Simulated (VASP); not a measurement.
Write the native input for VASP 6.6.1 that does the following.

| Quantity | Value |
| --- | --- |
| Task | single point |
| Functional | PBE |
| Dispersion | D3(BJ) |
| Potentials or basis | VASP PAW PBE potentials, release 64 (Li_sv, S) |
| Cutoff | 650 eV |
| k mesh | 6 × 6 × 1 |
| Occupations | gaussian, width 0.1 eV |
| Spin | no spin polarisation |
| Dipole correction | yes |
| Further INCAR settings | ALGO = Normal; EDIFF = 1e-06; NBANDS = 24; NELMDL = -8 |

The structure of LiS2 lies in POSCAR:

```
LiS2
1.0
    3.0013559300      0.0000000000      0.0000000000
   -1.5006779700      2.5992504800      0.0000000000
    0.0000000000      0.0000000000     22.0000000000
Li S
2 4
Direct
    0.0000000000      0.0000000000      0.3808917600
    0.0000000000      0.0000000000      0.6191082400
    0.3333333300      0.6666666700      0.3292835100
    0.6666666700      0.3333333300      0.4325000000
    0.6666666700      0.3333333300      0.5675000000
    0.3333333300      0.6666666700      0.6707164900
```

These files were run (other wordings do the same):

INCAR

```
ALGO = Normal ; DIPOL = 0.5 0.5 0.500
EDIFF = 1E-6 ; ENCUT = 650
GGA = PE ; GGA_COMPAT = F
IDIPOL = 3 ; ISIF = 2
ISMEAR = 0 ; IVDW = 12
LASPH = T ; LCHARG = T
LDIPOL = T ; LELF = T
LREAL = F ; LVACPOTAV = T
LVHAR = T ; LWAVE = F
NBANDS = 24 ; NELM = 120
NELMDL = -8 ; PREC = Accurate
SIGMA = 0.1
```

KPOINTS

```
k-points
0
Gamma
  6 6 1
```

Potentials or basis: VASP PAW PBE potentials, release 64 (Li_sv, S).

Command:

```sh
$ cat potpaw_PBE.64/Li_sv/POTCAR potpaw_PBE.64/S/POTCAR > POTCAR
$ mpirun -np 1 vasp_std > vasp.out
```

It gave:

| Item | Value |
| --- | --- |
| Largest force | 3.719 eV/Å |
| Band gap on the k mesh | zero (bands 15 and 16 overlap by 2.02 eV) |
| Dispersion energy per atom | -0.307 eV |

Caveat: the k points lie up to 0.40 Å⁻¹ apart, too coarse for converged energies and pressures of a metal.

Wall time 100 s on 1 thread of Intel(R) Xeon(R) Processor (Emerald Rapids), with other jobs on the host, peak memory 0.37 GiB.
